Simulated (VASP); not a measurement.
# FeMoF3 (Pm-3m) in VASP: single point with PBE

Aim: the single point of FeMoF3 with PBE.

All numbers are computed with VASP 6.6.1; they aren't measurements. Logs are shortened: lines on timing, memory, paths and dates and some standing lists are left out, and cuts for length are marked.

## 1. The cell of the first run

It takes space group Pm-3m (No. 221, cubic). Conventional cell: a = 3.735 Å, b = 3.735 Å, c = 3.735 Å, α = 90.00°, β = 90.00°, γ = 90.00°. Fe (site symmetry m-3m) has 6 F at 1.87 Å within 2.5 Å. Within 3.5 Å of Mo (site symmetry m-3m) lie 12 F at 2.64 Å and 8 Fe at 3.23 Å. F (site symmetry 4/mmm) has 2 Fe at 1.87 Å within 2.5 Å.

## 2. Single point, PBE

POSCAR

```
FeMoF3
1.0
    3.7353440000      0.0000000000      0.0000000000
    0.0000000000      3.7353440000      0.0000000000
    0.0000000000      0.0000000000      3.7353440000
Fe Mo F
1 1 3
Direct
    0.0000000000      0.0000000000      0.0000000000
    0.5000000000      0.5000000000      0.5000000000
    0.5000000000      0.0000000000      0.0000000000
    0.0000000000      0.5000000000      0.0000000000
    0.0000000000      0.0000000000      0.5000000000
```

INCAR.step1

```
PREC     = Accurate       # precision mode
ENCUT    = 520            # plane-wave cutoff, eV
EDIFF    = 1E-6           # SCF threshold, eV
ISMEAR   = -1             # smearing method
SIGMA    = 0.1            # smearing width, eV
LREAL    = False          # projectors in reciprocal space
LASPH    = True           # aspherical terms in the spheres
NELM     = 120            # most SCF steps
ALGO     = Normal         # electronic algorithm
ISIF     = 2              # what is computed and relaxed
LWAVE    = False          # write WAVECAR
LCHARG   = True           # write CHGCAR
LMAXMIX  = 4              # l up to which the mixer works
GGA      = PE             # functional
NBANDS   = 30             # bands
GGA_COMPAT= False        
NEDOS    = 2001           # points of the DOS
LORBIT   = 11             # projections on sites
```

KPOINTS.step1

```
regular mesh
0
Gamma
  9 9 9
```

INCAR.step2

```
PREC     = Accurate       # precision mode
ENCUT    = 520            # plane-wave cutoff, eV
EDIFF    = 1E-6           # SCF threshold, eV
ISMEAR   = -5             # smearing method
SIGMA    = 0.1            # smearing width, eV
LREAL    = False          # projectors in reciprocal space
LASPH    = True           # aspherical terms in the spheres
NELM     = 120            # most SCF steps
ALGO     = Normal         # electronic algorithm
ISIF     = 2              # what is computed and relaxed
LWAVE    = False          # write WAVECAR
LCHARG   = False          # write CHGCAR
LMAXMIX  = 4              # l up to which the mixer works
GGA      = PE             # functional
LORBIT   = 10             # projections on sites
NEDOS    = 2001           # points of the DOS
ICHARG   = 11             # starting density
GGA_COMPAT= False
```

KPOINTS.step2

```
regular mesh
0
Gamma
  14 14 14
```

Potentials or basis: VASP PAW PBE potentials, release 64 (Fe, Mo_sv, F).

Launch:

```console
$ cat potpaw_PBE.64/Fe/POTCAR potpaw_PBE.64/Mo_sv/POTCAR potpaw_PBE.64/F/POTCAR > POTCAR
$ cp INCAR.step1 INCAR
$ cp KPOINTS.step1 KPOINTS
$ mpirun -np 1 vasp_std > vasp.out
$ cp INCAR.step2 INCAR
$ cp KPOINTS.step2 KPOINTS
$ mpirun -np 1 vasp_std > vasp.out
```

OUTCAR:

```text
PREC = Accurate
   ENCUT = 520
   EDIFF = 1E-6
   ISMEAR = -5
   LREAL = False
   LASPH = True
   NELM = 120
   ISIF = 2
   GGA = PE
   LORBIT = 10
   ICHARG = 11

 ion  position               nearest neighbor table
   1  0.000  0.000  0.000-   3 1.87   4 1.87   5 1.87   5 1.87   4 1.87   3 1.87   2 3.23   2 3.23
                             2 3.23   2 3.23   2 3.23   2 3.23   2 3.23   2 3.23
   2  0.500  0.500  0.500-   3 2.64   4 2.64   5 2.64   3 2.64   4 2.64   3 2.64   5 2.64   3 2.64
                             4 2.64   5 2.64   4 2.64   5 2.64   1 3.23   1 3.23   1 3.23   1 3.23
   3  0.500  0.000  0.000-   1 1.87   1 1.87   2 2.64   2 2.64   2 2.64   2 2.64
   4  0.000  0.500  0.000-   1 1.87   1 1.87   2 2.64   2 2.64   2 2.64   2 2.64
   5  0.000  0.000  0.500-   1 1.87   1 1.87   2 2.64   2 2.64   2 2.64   2 2.64

  LATTYP: Found a simple cubic cell.
 ALAT       =     3.7353440000

  Lattice vectors:

 A1 = (   3.7353440000,   0.0000000000,   0.0000000000)
 A2 = (   0.0000000000,   3.7353440000,   0.0000000000)
 A3 = (   0.0000000000,   0.0000000000,   3.7353440000)

Analysis of symmetry for initial positions (statically):
=====================================================================
 Subroutine PRICEL returns:
 Original cell was already a primitive cell.

 Routine SETGRP: Setting up the symmetry group for a
 simple cubic supercell.

 Subroutine GETGRP returns: Found 48 space group operations
 (whereof 48 operations were pure point group operations)
 out of a pool of 48 trial point group operations.

The static configuration has the point symmetry O_h .

Analysis of symmetry for dynamics (positions and initial velocities):
=====================================================================
 Subroutine PRICEL returns:
 Original cell was already a primitive cell.

 Routine SETGRP: Setting up the symmetry group for a
 simple cubic supercell.

 Subroutine GETGRP returns: Found 48 space group operations
 (whereof 48 operations were pure point group operations)
 out of a pool of 48 trial point group operations.

The dynamic configuration has the point symmetry O_h .

 Subroutine INISYM returns: Found 48 space group operations
 (whereof 48 operations are pure point group operations),
 and found     1 'primitive' translations

----------------------------------------------------------------------------------------

                                     Primitive cell

  volume of cell :      52.1185

  direct lattice vectors                    reciprocal lattice vectors
[... 108 lines left out ...]
   EMIN   =  10.00;   EMAX   =-10.00  energy-range for DOS
   EFERMI =   0.00;   METHOD = LEGACY
   ISMEAR =    -5;   SIGMA  =   0.10  broadening in eV -4-tet -1-fermi 0-gaus
   EFERMI_NEDOS =   21; number of points for ismear=-14 and -15
   IALGO  =     38    algorithm
   IMIX   =      4    mixing-type and parameters
     AMIX     =   0.40;   BMIX     =  1.00
     AMIX_MAG =   1.60;   BMIX_MAG =  1.00
  volume/ion in A,a.u.               =      10.42        70.34
  Fermi-wavevector in a.u.,A,eV,Ry     =   1.535443  2.901567 32.076896  2.357585
  Thomas-Fermi vector in A             =   2.642231
   LORBIT       =     10    0 simple, 1 ext, 2 COOP (PROOUT), +10 PAW based schemes
   GGA     = PE    functional components
   LHFCALC =     F    Hartree Fock is set to
   AEXX    =    0.0000 exact exchange contribution
   IVDW    =     0    specifies the selected vdW correction
   LEPSILON=     F    determine dielectric tensor
   LRPA    =     F    only Hartree local field effects (RPA)
 non-spin polarized calculation
 Fermi weights with tetrahedron method with Bloechl corrections
  energy-cutoff  :      520.00
  volume of cell :       52.12
 maximum number of plane-waves:      1421
 NGX is ok and might be reduce to    28

 number of electron      42.9999969 magnetization

 Free energy of the ion-electron system (eV)
  ---------------------------------------------------
  ext. energy  EPLUGINS =         0.00000000
  ---------------------------------------------------
  free energy    TOTEN  =       -24.31997386 eV

  energy without entropy =      -24.31997386  energy(sigma->0) =      -24.31997386

 E-fermi :   8.0766     XC(G=0): -12.1025

 val. band max:        8.0749477738   @ k =   0.3571   0.2857   0.0714
 cond. band min:       8.0671862789   @ k =   0.5000   0.2857   0.2857
 fundamental gap:     -0.0077614949
 Fermi energy:         8.0766307650

 k-point     1 :       0.0000    0.0000    0.0000
  band No.  band energies     occupation
      1     -53.1574      2.00000
      2     -27.2828      2.00000
      3     -27.2828      2.00000
      4     -27.2828      2.00000
      5     -19.3648      2.00000
      6     -18.4002      2.00000
[... 661 lines left out ...]
     24       8.3509      0.00000
     25       8.5882      0.00000

 [... further k-points ...]

------------------------ aborting loop because EDIFF is reached ----------------------------------------

  FORCE on cell =-STRESS in cart. coord.  units (eV):
  Direction    XX          YY          ZZ          XY          YZ          ZX
  --------------------------------------------------------------------------------------
  -------------------------------------------------------------------------------------
  Total       10.6139285     10.6139285     10.6139285     -0.0000000      0.0000000     -0.0000000
  in kB      326.2833624    326.2833624    326.2833624     -0.0000000      0.0000000     -0.0000000
  external PRESSURE =     326.2833624 kB  Pullay stress =       0.0000000 kB

 VOLUME and BASIS-vectors are now :
 -----------------------------------------------------------------------------
  energy-cutoff  :      520.00
  volume of cell :       52.12
      direct lattice vectors                 reciprocal lattice vectors
     3.735344000  0.000000000  0.000000000     0.267712960  0.000000000  0.000000000
     0.000000000  3.735344000  0.000000000     0.000000000  0.267712960  0.000000000
     0.000000000  0.000000000  3.735344000     0.000000000  0.000000000  0.267712960

 POSITION                                       TOTAL-FORCE (eV/Angst)
 -----------------------------------------------------------------------------------
      0.00000      0.00000      0.00000         0.000000      0.000000      0.000000
      1.86767      1.86767      1.86767         0.000000      0.000000      0.000000
      1.86767      0.00000      0.00000         0.000000      0.000000      0.000000
      0.00000      1.86767      0.00000         0.000000      0.000000      0.000000
      0.00000      0.00000      1.86767         0.000000      0.000000      0.000000
 -----------------------------------------------------------------------------------
    total drift:                                0.000000      0.000000     -0.000000

  FREE ENERGIE OF THE ION-ELECTRON SYSTEM (eV)
  ---------------------------------------------------
  free  energy   TOTEN  =       -24.3199738580 eV

  energy  without entropy=      -24.3199738580  energy(sigma->0) =      -24.31997386

 total charge

# of ion       s       p       d       tot
------------------------------------------
    1        0.347   0.565   6.652   7.564
    2        2.114   6.001   3.908  12.024
    3        1.758   4.353   0.000   6.112
    4        1.758   4.353   0.000   6.112
    5        1.758   4.353   0.000   6.112
--------------------------------------------------
tot          7.735  19.627  10.560  37.922
```

OUTCAR.step1:

```text
PREC = Accurate
   ENCUT = 520
   EDIFF = 1E-6
   ISMEAR = -1
   LREAL = False
   LASPH = True
   NELM = 120
   ISIF = 2
   GGA = PE
   LORBIT = 11

[... 1028 lines left out ...]
  FREE ENERGIE OF THE ION-ELECTRON SYSTEM (eV)
  ---------------------------------------------------
  free  energy   TOTEN  =       -24.4860349132 eV

  energy  without entropy=      -24.1530428811  energy(sigma->0) =      -24.31953890

 total charge

# of ion       s       p       d       tot
------------------------------------------
    1        0.345   0.566   6.576   7.487
    2        2.111   6.001   3.992  12.104
    3        1.756   4.356   0.000   6.112
    4        1.756   4.356   0.000   6.112
    5        1.756   4.356   0.000   6.112
--------------------------------------------------
tot          7.725  19.634  10.568  37.927
```

OSZICAR.step1:

```text
N       E                     dE             d eps       ncg     rms          rms(c)
DAV:   1     0.486647982596E+03    0.48665E+03   -0.24165E+04  2140   0.160E+03
DAV:   2     0.944885853377E+01   -0.47720E+03   -0.45242E+03  2274   0.458E+02
DAV:   3    -0.263461221023E+02   -0.35795E+02   -0.34191E+02  2430   0.139E+02
DAV:   4    -0.270868604155E+02   -0.74074E+00   -0.73755E+00  2276   0.206E+01
DAV:   5    -0.271050033616E+02   -0.18143E-01   -0.18137E-01  2520   0.318E+00    0.229E+01
DAV:   6    -0.463170575349E+02   -0.19212E+02   -0.11911E+02  2656   0.866E+01    0.670E+01
DAV:   7    -0.263043551955E+02    0.20013E+02   -0.18149E+01  2864   0.700E+01    0.247E+01
DAV:   8    -0.279534404637E+02   -0.16491E+01   -0.56610E+01  3068   0.353E+01    0.348E+01
DAV:   9    -0.264992763606E+02    0.14542E+01   -0.14703E+00  2406   0.455E+00    0.273E+01
DAV:  10    -0.245078108433E+02    0.19915E+01   -0.20592E+01  2878   0.154E+01    0.411E+00
DAV:  11    -0.244936061118E+02    0.14205E-01   -0.84847E-02  2730   0.255E+00    0.153E+00
DAV:  12    -0.244860330504E+02    0.75731E-02   -0.31950E-02  2976   0.130E+00    0.330E-01
DAV:  13    -0.244860574641E+02   -0.24414E-04   -0.91545E-04  2794   0.263E-01    0.116E-01
DAV:  14    -0.244860484661E+02    0.89980E-05   -0.42355E-05  2488   0.472E-02    0.677E-02
DAV:  15    -0.244860435682E+02    0.48979E-05   -0.10704E-05  1766   0.335E-02    0.476E-02
DAV:  16    -0.244860350804E+02    0.84878E-05   -0.33310E-05  2008   0.252E-02    0.111E-02
DAV:  17    -0.244860349132E+02    0.16725E-06   -0.77085E-07  1286   0.702E-03
   1 F= -.24486035E+02 E0= -.24319539E+02  d E =-.332992E+00
```

It took 2.1 min on 1 thread of Intel Xeon 8481C, shared host; peak memory 0.26 GiB.

Results:

```yaml
Valence_electrons_inside_the_program's_atomic_spheres: Fe 7.56; Mo 12.02; F 6.11
```

Levels at points of the mesh, in eV from the Fermi level:
```tsv
k point	band 20	band 21	band 22	band 23	band 24	band 25
(0.00, 0.00, 0.00)	-1.58	-1.58	-0.81	-0.30	-0.30	0.23
(0.50, 0.00, 0.00)	-0.48	-0.45	-0.30	-0.19	0.57	0.61
(0.50, 0.50, 0.00)	-0.53	0.22	0.40	0.63	0.63	0.76
(0.50, 0.50, 0.50)	-0.19	-0.19	-0.19	0.50	0.50	2.31
```

Caveat: an odd number of electrons without spin polarisation forces a metal; a magnetic or distorted state may lie lower; the run has no spin polarisation; semilocal functionals often make such compounds metallic where correlation or magnetic order opens a gap, which also shifts bond lengths.
